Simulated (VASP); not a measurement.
Here is a VASP 6.6.1 calculation.

INCAR

```
PREC     = Accurate       # precision mode
ENCUT    = 520            # plane-wave cutoff, eV
EDIFF    = 1E-6           # SCF threshold, eV
ISMEAR   = 0              # smearing method
SIGMA    = 0.005          # smearing width, eV
LREAL    = False          # projectors in reciprocal space
LASPH    = True           # aspherical terms in the spheres
NELM     = 60             # most SCF steps
ALGO     = Normal         # electronic algorithm
ISIF     = 2              # what is computed and relaxed
LWAVE    = False          # write WAVECAR
LCHARG   = False          # write CHGCAR
GGA      = PE             # functional
IVDW     = 12             # dispersion correction
IBRION   = 2              # ionic algorithm
NSW      = 100            # ionic steps
EDIFFG   = -0.01          # ionic threshold
ISYM     = 0
```

File KPOINTS:

```
Automatic mesh
0
Gamma
  1 1 1
```

The input POSCAR:

```
HC
1.0
   14.0968509468      0.0000000000      0.0000000000
    0.0000000000     14.5000000000      0.0000000000
    0.0000000000      0.0000000000     15.0000000000
C H
2 2
Direct
    0.4605117581      0.5048058284      0.4873667841
    0.5388185424      0.4948857214      0.5119074837
    0.3901580588      0.5143078564      0.4653449759
    0.6098419412      0.4856921436      0.5346550241
```

Potentials or basis: VASP PAW PBE potentials, release 64 (C, H).

Run with:

```bash
$ cat potpaw_PBE.64/C/POTCAR potpaw_PBE.64/H/POTCAR > POTCAR
$ mpirun -np 1 vasp_gam > vasp.out
```

Problem. Estimate the dispersion energy per atom.

Solution. -0.009 eV.

Problem. What does it give for the gap between the frontier levels?

Solution. 6.74 eV.

Problem. What does it give for the energy gained by relaxing?

Solution. 17.6 meV/atom.

Forces in eV/Å, atoms in the order of the input:
```
C    0.001 -0.001  0.004
C   -0.005  0.005 -0.001
H    0.007 -0.001 -0.001
H   -0.003 -0.002 -0.002
```

Timing: the PBE+D3(BJ) relaxation behind this (4 atoms in its input) needed 19 min of wall time on one MPI rank of Intel Xeon Platinum 8488C (Sapphire Rapids). The host was shared with other jobs.
